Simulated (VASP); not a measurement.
# Pt (Fm-3m) in VASP: single point with PBEsol

Aim: the single point of Pt with PBEsol.

Program: VASP 6.6.1. These are calculated values, not measurements. Logs are shortened: lines on timing, memory, paths and dates and some standing lists are left out, and cuts for length are marked.

### Step 1. The cell of the first run

The structure is cubic, space group Fm-3m (No. 225). The conventional cell has a = 3.918 Å, b = 3.918 Å, c = 3.918 Å, α = 90.00°, β = 90.00°, γ = 90.00°. Pt (site symmetry m-3m) has 12 Pt at 2.77 Å within 3.7 Å.

### Step 2. Single point, PBEsol

INCAR

```
SYSTEM = Pt
ALGO = Normal ; EDIFF = 1E-6
ENCUT = 500 ; GGA = PS
GGA_COMPAT = .FALSE. ; ISIF = 2
ISMEAR = 0 ; LASPH = .TRUE.
LCHARG = .TRUE. ; LELF = .TRUE.
LREAL = .FALSE. ; LVHAR = .TRUE.
LWAVE = .FALSE. ; NBANDS = 11
NELM = 120 ; PREC = Accurate
SIGMA = 0.1
```

KPOINTS

```
k-points
0
G
  18 18 18
  0 0 0
```

POSCAR

```
Pt
1.0
    0.0000000000      1.9589914948      1.9589914948
    1.9589914948      0.0000000000      1.9589914948
    1.9589914948      1.9589914948      0.0000000000
Pt
1
Direct
    0.0000000000      0.0000000000      0.0000000000
```

Potentials or basis: VASP PAW PBE potentials, release 64 (Pt).

Run with:

```bash
> cat potpaw_PBE.64/Pt/POTCAR > POTCAR
> mpirun -np 1 vasp_std > vasp.out
```

OUTCAR:

```text
SYSTEM = Pt
   EDIFF = 1E-6
   ENCUT = 500
   GGA = PS
   ISIF = 2
   ISMEAR = 0
   LASPH = .TRUE.
   LREAL = .FALSE.
   NELM = 120
   PREC = Accurate

 ion  position               nearest neighbor table
   1  0.000  0.000  0.000-

  LATTYP: Found a face centered cubic cell.
 ALAT       =     3.9179829896

  Lattice vectors:

 A1 = (   0.0000000000,   1.9589914948,   1.9589914948)
 A2 = (   1.9589914948,   0.0000000000,   1.9589914948)
 A3 = (   1.9589914948,   1.9589914948,   0.0000000000)

Analysis of symmetry for initial positions (statically):
=====================================================================
 Subroutine PRICEL returns:
 Original cell was already a primitive cell.

 Routine SETGRP: Setting up the symmetry group for a
 face centered cubic supercell.

 Subroutine GETGRP returns: Found 48 space group operations
 (whereof 48 operations were pure point group operations)
 out of a pool of 48 trial point group operations.

The static configuration has the point symmetry O_h .

Analysis of symmetry for dynamics (positions and initial velocities):
=====================================================================
 Subroutine PRICEL returns:
 Original cell was already a primitive cell.

 Routine SETGRP: Setting up the symmetry group for a
 face centered cubic supercell.

 Subroutine GETGRP returns: Found 48 space group operations
 (whereof 48 operations were pure point group operations)
 out of a pool of 48 trial point group operations.

The dynamic configuration has the point symmetry O_h .

 Subroutine INISYM returns: Found 48 space group operations
 (whereof 48 operations are pure point group operations),
 and found     1 'primitive' translations

----------------------------------------------------------------------------------------

                                     Primitive cell

  volume of cell :      15.0358

  direct lattice vectors                    reciprocal lattice vectors
     0.000000000  1.958991495  1.958991495    -0.255233369  0.255233369  0.255233369
     1.958991495  0.000000000  1.958991495     0.255233369 -0.255233369  0.255233369
     1.958991495  1.958991495  0.000000000     0.255233369  0.255233369 -0.255233369

  length of vectors
     2.770432341  2.770432341  2.770432341     0.442077164  0.442077164  0.442077164

  position of ions in fractional coordinates (direct lattice)
     0.000000000  0.000000000  0.000000000

  ion indices of the primitive-cell ions
   primitive index   ion index
                 1           1

----------------------------------------------------------------------------------------

 KPOINTS: k-points

Automatic generation of k-mesh.
 Grid dimensions read from file:
 generate k-points for:   18   18   18

 Generating k-lattice:

  Cartesian coordinates                     Fractional coordinates (reciprocal lattice)
    -0.014179632  0.014179632  0.014179632     0.055555556  0.000000000  0.000000000
     0.014179632 -0.014179632  0.014179632     0.000000000  0.055555556  0.000000000
     0.014179632  0.014179632 -0.014179632     0.000000000  0.000000000  0.055555556

  Length of vectors
     0.024559842  0.024559842  0.024559842

  Shift w.r.t. Gamma in fractional coordinates (k-lattice)
     0.000000000  0.000000000  0.000000000

 Subroutine IBZKPT returns following result:
 ===========================================

 Found    195 irreducible k-points:

 Following reciprocal coordinates:
            Coordinates               Weight
  0.000000  0.000000  0.000000      1.000000
  0.055556  0.000000  0.000000      8.000000
  0.111111  0.000000  0.000000      8.000000
  0.166667  0.000000  0.000000      8.000000
  0.222222  0.000000  0.000000      8.000000
  0.277778  0.000000  0.000000      8.000000
[... 16 lines left out ...]
 -0.277778  0.055556  0.000000     24.000000
 -0.222222  0.055556  0.000000     24.000000
 [... further k-points ...]
   k-points           NKPTS =    195   k-points in BZ     NKDIM =    195   number of bands    NBANDS=     11
   number of dos      NEDOS =    301   number of ions     NIONS =      1
   total plane-waves  NPLWV =   8000
   dimension x,y,z NGX =    20 NGY =   20 NGZ =   20
   dimension x,y,z NGXF=    40 NGYF=   40 NGZF=   40
   ions per type =               1
   NGX,Y,Z   is equivalent  to a cutoff of  12.00, 12.00, 12.00 a.u.
   NGXF,Y,Z  is equivalent  to a cutoff of  24.00, 24.00, 24.00 a.u.
 SYSTEM =  Pt
   PREC   = accura    normal or accurate (medium, high low for compatibility)
   ISTART =      0    job   : 0-new  1-cont  2-samecut
   ICHARG =      2    charge: 1-file 2-atom 10-const
   ISPIN  =      1    spin polarized calculation?
   LNONCOLLINEAR =      F non collinear calculations
   LSORBIT =      F    spin-orbit coupling
   LASPH  =      T    aspherical Exc in radial PAW
   ENCUT  =  500.0 eV  36.75 Ry    6.06 a.u.   5.05  5.05  5.05*2*pi/ulx,y,z
   NELM   =    120;   NELMIN=  2; NELMDL= -5     # of ELM steps
   EDIFF  = 0.1E-05   stopping-criterion for ELM
   LREAL  =      F    real-space projection
   EDIFFG = 0.1E-04   stopping-criterion for IOM
   NSW    =      0    number of steps for IOM
   IBRION =     -1    ionic relax: 0-MD 1-quasi-New 2-CG
   NFREE  =      0    steps in history (QN), initial steepest desc. (CG)
   ISIF   =      2    stress and relaxation
   ISYM   =      2    0-nonsym 1-usesym 2-fastsym
   POTIM  = 0.5000    time-step for ionic-motion
   TEBEG  =    0.0;   TEEND  =   0.0 temperature during run
   PSTRESS=    0.0 pullay stress
   NELECT =      10.0000    total number of electrons
   NUPDOWN=      -1.0000    fix difference up-down
   EMIN   =  10.00;   EMAX   =-10.00  energy-range for DOS
   EFERMI =   0.00;   METHOD = LEGACY
   ISMEAR =     0;   SIGMA  =   0.10  broadening in eV -4-tet -1-fermi 0-gaus
   EFERMI_NEDOS =   21; number of points for ismear=-14 and -15
   IALGO  =     38    algorithm
   IMIX   =      4    mixing-type and parameters
     AMIX     =   0.40;   BMIX     =  1.00
     AMIX_MAG =   1.60;   BMIX_MAG =  1.00
  volume/ion in A,a.u.               =      15.04       101.47
  Fermi-wavevector in a.u.,A,eV,Ry     =   1.429000  2.700419 27.783661  2.042041
  Thomas-Fermi vector in A             =   2.549001
   LORBIT       =      0    0 simple, 1 ext, 2 COOP (PROOUT), +10 PAW based schemes
   GGA     = PS    functional components
   LHFCALC =     F    Hartree Fock is set to
   AEXX    =    0.0000 exact exchange contribution
   IVDW    =     0    specifies the selected vdW correction
   LEPSILON=     F    determine dielectric tensor
   LRPA    =     F    only Hartree local field effects (RPA)
 non-spin polarized calculation
 Gauss-broadening in eV      SIGMA  =   0.10
  energy-cutoff  :      500.00
  volume of cell :       15.04
 maximum number of plane-waves:       392
   NGX = 11   NGY = 11   NGZ = 11

 number of electron      10.0000001 magnetization

 Free energy of the ion-electron system (eV)
  ---------------------------------------------------
  ext. energy  EPLUGINS =         0.00000000
  ---------------------------------------------------
  free energy    TOTEN  =        -6.96545655 eV

  energy without entropy =       -6.95481568  energy(sigma->0) =       -6.96013611

 E-fermi :  11.1559     XC(G=0): -13.6463

 val. band max:       11.1553833101   @ k =  -0.3333   0.3889   0.1111
 cond. band min:      11.1670632472   @ k =   0.3889   0.2222   0.0000
 fundamental gap:      0.0116799371
 Fermi energy:        11.1558884384

 k-point     1 :       0.0000    0.0000    0.0000
  band No.  band energies     occupation
      1       0.8242      2.00000
      2       7.3289      2.00000
      3       7.3289      2.00000
      4       7.3289      2.00000
      5       9.5178      2.00000
      6       9.5178      2.00000
      7      25.7704      0.00000
      8      30.7444      0.00000
      9      30.7444      0.00000
     10      30.7444      0.00000
     11      36.0543      0.00000

 k-point     2 :       0.0556    0.0000    0.0000
  band No.  band energies     occupation
      1       0.9491      2.00000
      2       7.2720      2.00000
      3       7.3791      2.00000
      4       7.3791      2.00000
      5       9.4892      2.00000
      6       9.4892      2.00000
      7      25.9668      0.00000
      8      30.0701      0.00000
      9      30.9372      0.00000
     10      30.9372      0.00000
     11      36.8008      0.00000

 k-point     3 :       0.1111    0.0000    0.0000
  band No.  band energies     occupation
      1       1.3127      2.00000
      2       7.1257      2.00000
      3       7.5107      2.00000
      4       7.5107      2.00000
      5       9.4276      2.00000
      6       9.4276      2.00000
      7      26.5017      0.00000
      8      28.6609      0.00000
      9      31.4974      0.00000
     10      31.4974      0.00000
     11      37.6416      0.00000

 k-point     4 :       0.1667    0.0000    0.0000
  band No.  band energies     occupation
      1       1.8756      2.00000
      2       6.9615      2.00000
      3       7.6594      2.00000
      4       7.6594      2.00000
      5       9.4100      2.00000
      6       9.4100      2.00000
      7      27.0343      0.00000
      8      27.2029      0.00000
      9      32.3678      0.00000
     10      32.3678      0.00000
     11      36.0869      0.00000
[... 239 lines left out ...]
 k-point    22 :      -0.3333    0.0556    0.0000
  band No.  band energies     occupation
      1       3.7488      2.00000
      2       7.4311      2.00000
      3       7.5461      2.00000
      4       7.9363      2.00000
      5      10.2056      2.00000
      6      10.9524      1.99599
      7      20.8025      0.00000
      8      26.4450      0.00000
      9      30.7810      0.00000
     10      32.7568      0.00000
     11      35.9514      0.00000

 k-point    23 :      -0.2778    0.0556    0.0000
  band No.  band energies     occupation
      1       3.4456      2.00000
      2       7.1434      2.00000
      3       7.6151      2.00000
      4       7.6920      2.00000
      5       9.7076      2.00000
      6      10.4459      2.00000
      7      22.8738      0.00000
      8      27.1706      0.00000
      9      31.7088      0.00000
     10      34.3388      0.00000
     11      34.5745      0.00000

 k-point    24 :      -0.2222    0.0556    0.0000
  band No.  band energies     occupation
      1       2.8797      2.00000
      2       6.8249      2.00000
      3       7.7257      2.00000
      4       7.7947      2.00000
      5       9.3162      2.00000
      6      10.0034      2.00000
      7      24.8125      0.00000
      8      27.6907      0.00000
      9      32.2130      0.00000
     10      33.6234      0.00000
     11      34.8814      0.00000

 [... further k-points ...]
[... 5 lines left out ...]
  --------------------------------------------------------------------------------------
  -------------------------------------------------------------------------------------
  Total       -0.0373005     -0.0373005     -0.0373005     -0.0000000      0.0000000      0.0000000
  in kB       -3.9746410     -3.9746410     -3.9746410     -0.0000000      0.0000000      0.0000000
  external PRESSURE =      -3.9746410 kB  Pullay stress =       0.0000000 kB

 VOLUME and BASIS-vectors are now :
 -----------------------------------------------------------------------------
  energy-cutoff  :      500.00
  volume of cell :       15.04
      direct lattice vectors                 reciprocal lattice vectors
     0.000000000  1.958991495  1.958991495    -0.255233369  0.255233369  0.255233369
     1.958991495  0.000000000  1.958991495     0.255233369 -0.255233369  0.255233369
     1.958991495  1.958991495  0.000000000     0.255233369  0.255233369 -0.255233369

 POSITION                                       TOTAL-FORCE (eV/Angst)
 -----------------------------------------------------------------------------------
      0.00000      0.00000      0.00000         0.000000     -0.000000     -0.000000
 -----------------------------------------------------------------------------------
    total drift:                                0.000000      0.000000      0.000000

  FREE ENERGIE OF THE ION-ELECTRON SYSTEM (eV)
  ---------------------------------------------------
  free  energy   TOTEN  =        -6.9654565512 eV

  energy  without entropy=       -6.9548156776  energy(sigma->0) =       -6.96013611
```

It took 19 s on 1 thread of Intel Xeon (Emerald Rapids), shared host; peak memory 0.15 GiB.

What came out:

```yaml
Free_energy: -6.9655 eV
Pressure: -0.4 GPa
Band_gap_on_the_k_mesh: zero (bands 5 and 6 overlap by 2.24 eV)
```

Caveat: the PAW data sets were made with another functional, which shifts forces and pressure a little; spin-orbit coupling is left out, which moves the levels of the heavy elements.
